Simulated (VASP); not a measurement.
Input of a VASP 6.6.1 run:

Contents of INCAR:

```
ALGO     = Normal         # electronic algorithm
EDIFF    = 1E-6           # SCF threshold, eV
ENCUT    = 400            # plane-wave cutoff, eV
GGA      = PE             # functional
GGA_COMPAT= False        
ISIF     = 2              # what is computed and relaxed
ISMEAR   = 1              # smearing method
LASPH    = True           # aspherical terms in the spheres
LCHARG   = True           # write CHGCAR
LELF     = True           # ELF
LREAL    = Auto         
LVHAR    = True         
LWAVE    = False          # write WAVECAR
NBANDS   = 180            # bands
NELM     = 120            # most SCF steps
PREC     = Accurate       # precision mode
SIGMA    = 0.1            # smearing width, eV
```

Contents of KPOINTS:

```
k-points
0
Gamma
  1 1 1
```

File POSCAR:

```
Ir
1.0
    0.0000000000      5.8050291800      5.8050291800
    5.8050291800      0.0000000000      5.8050291800
    7.7400389100      7.7400389100      0.0000000000
Ir
35
Direct
   -0.0322901047      0.0276189826      0.0114198392
    0.0135709912     -0.0321054372      0.2568633082
   -0.0139333494      0.0191191976      0.4979016959
    0.0141926074     -0.0245798075      0.7438095037
    0.0109080416      0.3057174124      0.0289762755
    0.0026804344      0.3384398147      0.2750822089
    0.0276562779      0.3069012135      0.5251665460
   -0.0062622424      0.3457130770      0.7772827204
   -0.0152226625      0.6606886686     -0.0213905901
   -0.0293646241      0.6941290690      0.2276141658
   -0.0190145470      0.6535357330      0.4848911024
   -0.0240172781      0.6935372545      0.7268106873
    0.3211309439     -0.0081595628     -0.0265855899
    0.3168003025      0.0260241586      0.2184416667
    0.3239100858     -0.0180239404      0.4794510135
    0.3087505583      0.0382957593      0.7141489939
    0.3018379315      0.3638164313      0.0079688230
    0.3446610582      0.3079084436      0.2558738429
    0.3735619465      0.3402558262      0.4896276419
    0.3403884698      0.3106644160      0.7501508801
    0.3370021820      0.6405372626      0.0305672236
    0.3350673080      0.6678740760      0.2750435140
    0.3415828652      0.6375812051      0.5265187355
    0.3330480244      0.6838405763      0.7702128593
    0.6731337395     -0.0265855683      0.0284042500
    0.6679125771      0.0128204351      0.2726295080
    0.6712202263     -0.0058116848      0.5240906470
    0.6696336710      0.0265853961      0.7619288570
    0.6481448901      0.3258099040     -0.0215600983
    0.6503744224      0.3637066128      0.2169049173
    0.6404631889      0.3673513834      0.7211361034
    0.6424972872      0.6960711781     -0.0032304101
    0.6790621335      0.6302572109      0.2528860026
    0.6447977063      0.6955058062      0.5019071022
    0.6780044299      0.6497508252      0.7451566545
```

Potentials or basis: VASP PAW PBE potentials, release 64 (Ir).

The run is started by

```console
$ cat potpaw_PBE.64/Ir/POTCAR > POTCAR
$ mpirun -np 1 vasp_gam > vasp.out
```

(1) Predict the pressure.

(2) Estimate the largest force.

(3) Predict the band gap on the k mesh.

Answers

(1) 13.9 GPa.

(2) 0.501 eV/Å.

(3) zero (an odd number of electrons rules out a gap without spin polarisation).

Caveat: the k points lie up to 0.94 Å⁻¹ apart, too coarse for converged energies and pressures of a metal; spin-orbit coupling is left out, which moves the levels of the heavy elements.

The PBE single point behind this (35 atoms in its input) needed 7.6 min of wall time on one MPI rank of Intel Xeon 8481C. The host was shared with other jobs.
